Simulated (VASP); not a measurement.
# AcSiOs (P-6m2) in VASP: notebook, part 2 of 2

VASP 6.6.1. The steps go on from the part before.

## Step 3: Relaxation of shape and atoms at fixed volume, PBEsol (22.73 Å³/atom)

Input file INCAR:

```
PREC = Accurate
ENCUT = 600
EDIFF = 1E-6
ISMEAR = 0
SIGMA = 0.05
LREAL = F
LASPH = T
NELM = 100
ALGO = Normal
ISIF = 4
LWAVE = F
LCHARG = F
GGA = PS
IBRION = 2
NSW = 60
EDIFFG = -0.04
```

Input file KPOINTS:

```
regular mesh
0
Gamma
  6 6 4
```

Input file POSCAR:

```
AcSiOs
1.0
    4.1132893764      0.0000000000      0.0000000000
   -2.0566446882      3.5622130931      0.0000000000
    0.0000000000      0.0000000000      4.6535678311
Ac Os Si
1 1 1
Direct
    0.0000000000      0.0000000000      0.0000000000
    0.6666666667      0.3333333333      0.5000000000
    0.3333333333      0.6666666667      0.5000000000
```

Potentials or basis: VASP PAW PBE potentials, release 64 (Ac, Os, Si).

Command:

```console
> cat potpaw_PBE.64/Ac/POTCAR potpaw_PBE.64/Os/POTCAR potpaw_PBE.64/Si/POTCAR > POTCAR
> mpirun -np 1 vasp_std > vasp.out
```

OUTCAR:

```text
PREC = Accurate
   ENCUT = 600
   EDIFF = 1E-6
   ISMEAR = 0
   LREAL = F
   LASPH = T
   NELM = 100
   ISIF = 4
   GGA = PS
   IBRION = 2
   NSW = 60
   EDIFFG = -0.04

 ion  position               nearest neighbor table
   1  0.000  0.000  0.000-   2 3.32   3 3.32   2 3.32   3 3.32   2 3.32   2 3.32   3 3.32   3 3.32
                             2 3.32   2 3.32   3 3.32   3 3.32
   2  0.667  0.333  0.500-   3 2.37   3 2.37   3 2.37   1 3.32   1 3.32   1 3.32   1 3.32   1 3.32
                             1 3.32
   3  0.333  0.667  0.500-   2 2.37   2 2.37   2 2.37   1 3.32   1 3.32   1 3.32   1 3.32   1 3.32
                             1 3.32

  LATTYP: Found a hexagonal cell.
 ALAT       =     4.1132893764
 C/A-ratio  =     1.1313494883

  Lattice vectors:

 A1 = (   4.1132893764,   0.0000000000,   0.0000000000)
 A2 = (  -2.0566446882,   3.5622130931,   0.0000000000)
 A3 = (   0.0000000000,   0.0000000000,   4.6535678311)

Analysis of symmetry for initial positions (statically):
=====================================================================
 Subroutine PRICEL returns:
 Original cell was already a primitive cell.

 Routine SETGRP: Setting up the symmetry group for a
 hexagonal supercell.

 Subroutine GETGRP returns: Found 12 space group operations
 (whereof 12 operations were pure point group operations)
 out of a pool of 24 trial point group operations.

The static configuration has the point symmetry D_3h.

Analysis of symmetry for dynamics (positions and initial velocities):
=====================================================================
 Subroutine PRICEL returns:
 Original cell was already a primitive cell.

 Routine SETGRP: Setting up the symmetry group for a
 hexagonal supercell.

 Subroutine GETGRP returns: Found 12 space group operations
 (whereof 12 operations were pure point group operations)
 out of a pool of 24 trial point group operations.

[... 105 lines left out ...]
   ISYM   =      2    0-nonsym 1-usesym 2-fastsym
   POTIM  = 0.5000    time-step for ionic-motion
   TEBEG  =    0.0;   TEEND  =   0.0 temperature during run
   PSTRESS=    0.0 pullay stress
   NELECT =      23.0000    total number of electrons
   NUPDOWN=      -1.0000    fix difference up-down
   EMIN   =  10.00;   EMAX   =-10.00  energy-range for DOS
[... 5 lines left out ...]
     AMIX     =   0.40;   BMIX     =  1.00
     AMIX_MAG =   1.60;   BMIX_MAG =  1.00
  volume/ion in A,a.u.               =      22.73       153.38
  Fermi-wavevector in a.u.,A,eV,Ry     =   1.139600  2.153531 17.669720  1.298688
  Thomas-Fermi vector in A             =   2.276303
   LORBIT       =      0    0 simple, 1 ext, 2 COOP (PROOUT), +10 PAW based schemes
   GGA     = PS    functional components
   LHFCALC =     F    Hartree Fock is set to
   AEXX    =    0.0000 exact exchange contribution
   IVDW    =     0    specifies the selected vdW correction
   LEPSILON=     F    determine dielectric tensor
   LRPA    =     F    only Hartree local field effects (RPA)
 conjugate gradient relaxation of ions
 non-spin polarized calculation
 Gauss-broadening in eV      SIGMA  =   0.05
  energy-cutoff  :      600.00
  volume of cell :       68.19
 maximum number of plane-waves:      2293
 NGX is ok and might be reduce to    36
   NGX = 17   NGY = 17   NGZ = 19

--------------------------------------- Ionic step        1  -------------------------------------------

 number of electron      23.0000000 magnetization

 Free energy of the ion-electron system (eV)
  ---------------------------------------------------
  ext. energy  EPLUGINS =         0.00000000
  ---------------------------------------------------
  free energy    TOTEN  =       -23.61381929 eV

  energy without entropy =      -23.60421660  energy(sigma->0) =      -23.60901795

------------------------ aborting loop because EDIFF is reached ----------------------------------------

  FORCE on cell =-STRESS in cart. coord.  units (eV):
  Direction    XX          YY          ZZ          XY          YZ          ZX
  --------------------------------------------------------------------------------------
  -------------------------------------------------------------------------------------
  Total        0.5724827      0.5724827     -0.4131867      0.0000000      0.0000000      0.0000000
  in kB       13.4517187     13.4517187     -9.7087147      0.0000000      0.0000000      0.0000000
  external PRESSURE =       5.7315742 kB  Pullay stress =       0.0000000 kB
[... 61 lines left out ...]
--------------------------------------- Ionic step        3  -------------------------------------------

 number of electron      23.0000000 magnetization

 Free energy of the ion-electron system (eV)
  ---------------------------------------------------
  ext. energy  EPLUGINS =         0.00000000
  ---------------------------------------------------
  free energy    TOTEN  =       -23.62193868 eV

  energy without entropy =      -23.61356536  energy(sigma->0) =      -23.61775202

 E-fermi :   7.5870     XC(G=0): -11.1263

 val. band max:        7.5347771655   @ k =   0.1667  -0.0000   0.0000
 cond. band min:       7.5900631052   @ k =   0.3333   0.1667   0.2500
 fundamental gap:      0.0552859397
 Fermi energy:         7.5869874126

 k-point     1 :       0.0000    0.0000    0.0000
  band No.  band energies     occupation
      1     -27.1099      2.00000
      2      -6.9929      2.00000
      3      -6.6891      2.00000
      4      -6.6891      2.00000
      5      -2.1519      2.00000
      6       3.6539      2.00000
      7       3.6539      2.00000
      8       4.1767      2.00000
      9       5.8829      2.00000
     10       5.8829      2.00000
     11       7.0999      2.00000
     12       8.1038      0.00000
     13       8.8041      0.00000
     14       8.8041      0.00000
[... 389 lines left out ...]
  FREE ENERGIE OF THE ION-ELECTRON SYSTEM (eV)
  ---------------------------------------------------
  free  energy   TOTEN  =       -23.6219386843 eV

  energy  without entropy=      -23.6135653568  energy(sigma->0) =      -23.61775202

 reached required accuracy - stopping structural energy minimisation
```

OSZICAR:

```text
N       E                     dE             d eps       ncg     rms          rms(c)
DAV:   1     0.199589283932E+03    0.19959E+03   -0.10165E+04   630   0.154E+03
DAV:   2     0.104386846700E+02   -0.18915E+03   -0.18736E+03   694   0.368E+02
DAV:   3    -0.226511352826E+02   -0.33090E+02   -0.32571E+02   972   0.134E+02
[... 22 lines left out ...]
DAV:   2    -0.236227179200E+02    0.21417E-02   -0.89014E-03   861   0.849E-01    0.178E-01
DAV:   3    -0.236221001526E+02    0.61777E-03   -0.26044E-03   912   0.393E-01    0.908E-02
DAV:   4    -0.236219413394E+02    0.15881E-03   -0.73120E-04  1020   0.224E-01    0.450E-02
DAV:   5    -0.236219385962E+02    0.27432E-05   -0.55023E-05   819   0.565E-02    0.146E-02
DAV:   6    -0.236219386843E+02   -0.88121E-07   -0.36055E-06   794   0.184E-02
   3 F= -.23621939E+02 E0= -.23617752E+02  d E =-.811940E-02
```

Run time: 79 s. Hardware: 1 thread of AMD EPYC 7R13 (Zen 3), shared host; peak memory 0.22 GiB.

Results:

```
Free energy               : -23.6219 eV
Energy gained by relaxing : 2.7 meV/atom
Ionic steps               : 3
Pressure after relaxing   : -0.1 GPa
Band gap on the k mesh    : zero (an odd number of electrons rules out a gap without spin polarisation)
```

The path:
```tsv
step	energy change (eV)	largest force (eV/Å)	pressure (GPa)	volume (Å³)
1	0.0000	0.0000	0.57	68.19
2	-0.0071	0.0000	0.14	68.19
3	-0.0081	0.0000	-0.10	68.19
```

Final structure:
```
Ac Os Si
1.0
     4.14744    0.00000    0.00000
    -2.07372    3.59179    0.00000
     0.00000    0.00000    4.57725
Ac Os Si
1 1 1
Cartesian
  0.0000 0.0000 0.0000
  2.0737 1.1973 2.2886
  0.0000 2.3945 2.2886
```

Levels at points of the mesh, in eV from the Fermi level:
```
           k point  band 9  band 10  band 11  band 12  band 13  band 14
(0.00, 0.00, 0.00)   -1.70    -1.70    -0.49     0.52     1.22     1.22
(0.50, 0.00, 0.00)   -2.43    -2.19    -1.86     0.49     0.63     1.37
(0.00, 0.00, 0.50)   -2.03    -2.03    -1.13     2.11     2.48     2.48
(0.50, 0.00, 0.50)   -1.87    -1.45    -1.02    -0.90    -0.06     0.91
```

Caveat: the PAW data sets were made with another functional, which shifts forces and pressure a little; spin-orbit coupling is left out, which moves the levels of the heavy elements.

The gap in the log of VASP goes by the Fermi energy; the results here count the filled bands.